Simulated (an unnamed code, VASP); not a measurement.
BAs in VASP and in the unnamed code

Contents of INCAR:

```
SYSTEM = BAs
PREC     = Accurate       ! precision mode
ENCUT    = 560            ! plane-wave cutoff, eV
EDIFF    = 1E-6           ! SCF threshold, eV
ISMEAR   = 0              ! smearing method
SIGMA    = 0.02           ! smearing width, eV
LREAL    = .FALSE.        ! projectors in reciprocal space
LASPH    = .TRUE.         ! aspherical terms in the spheres
NELM     = 120            ! most SCF steps
ALGO     = Normal         ! electronic algorithm
ISIF     = 2              ! what is computed and relaxed
LWAVE    = .FALSE.        ! write WAVECAR
LCHARG   = .TRUE.         ! write CHGCAR
GGA      = CA             ! functional
LELF     = .TRUE.         ! ELF
LVHAR    = .TRUE.       
NBANDS   = 16             ! bands
GGA_COMPAT= .FALSE.
```

The input KPOINTS:

```
regular mesh
0
G
  10 10 10
  0 0 0
```

File POSCAR:

```
BAs
1.0
    0.0000000000      2.3659693696      2.3659693696
    2.3659693696      0.0000000000      2.3659693696
    2.3659693696      2.3659693696      0.0000000000
B As
1 1
Direct
    0.0000000000      0.0000000000      0.0000000000
    0.2500000000      0.2500000000      0.2500000000
```

Input for the unnamed code:

```yaml
crystal:
  lattice:
    - [0.0, 2.3659693696, 2.3659693696]
    - [2.3659693696, 0.0, 2.3659693696]
    - [2.3659693696, 2.3659693696, 0.0]
  atoms:
    - { symbol: B, position: [0.0, 0.0, 0.0] }
    - { symbol: As, position: [0.25, 0.25, 0.25] }
basis:
  ecutwfc: 420
kpoints:
  mp_grid: { grid: [10, 10, 10] }
  band_path:
    path:
      - [[0.0, 0.0, 0.0], [-0.5, -0.5, 0.0], [-0.375, -0.375, 0.25]]
      - [[-0.375, 0.0, 0.375], [0.0, 0.0, 0.0], [0.0, 0.0, 0.5], [-0.5, -0.25, 0.25], [-0.5, -0.5, 0.0]]
    npoints: 10
hamiltonian:
  xc: lda
  pseudopotentials: { kind: paw, paw: { folder: soft_1 } }
scf:
  occupations: { method: gaussian, width: 0.02 }
  n_extra_bands: 7
output:
  forces: true
  stress: true
  eigenvalues: true
  write_density: true
  write_potential: true
  elf: true
  volumetric_format: npy
```

Alike in both runs: task single point; functional LDA; k mesh 10 × 10 × 10; occupations gaussian, width 0.02 eV; no spin polarisation.

```csv
,VASP,unnamed code
version,VASP 6.6.1,unnamed code
potentials or method,"VASP PAW LDA potentials, release 64 (B, As_d)","scalar-relativistic, plane waves, PAW"
plane-wave cutoff (eV),560,420
valence electrons in the cell,18,18
```

|  | VASP | unnamed code | unnamed code less VASP |
| --- | --- | --- | --- |
| gap on the k mesh at the Fermi level (eV) | 1.10 | 1.11 | +0.004 |
| least direct gap on the mesh (eV) | 3.29 | 3.29 | +0.003 |
| pressure (GPa) | 1.1 | 0.0 | -1.09 |

The unnamed code warns that its potentials were made for another functional, while VASP's fit it. LDA's correlation is that of Perdew and Zunger in VASP and of Perdew and Wang (1992) in the unnamed code.

Run times:

- unnamed code: 1 s of wall time on 4 threads of an Intel Xeon Platinum 8488C (Sapphire Rapids), started by `dft run input.yaml --threads 4 --pin off --max-ram 10240MiB --backend cpu --events-out ev --progress --plain --runs-dir out`.

Each time is that of a single run on a shared host, so it is rough. A run may also have computed things that aren't shown. The unnamed code was a development build.
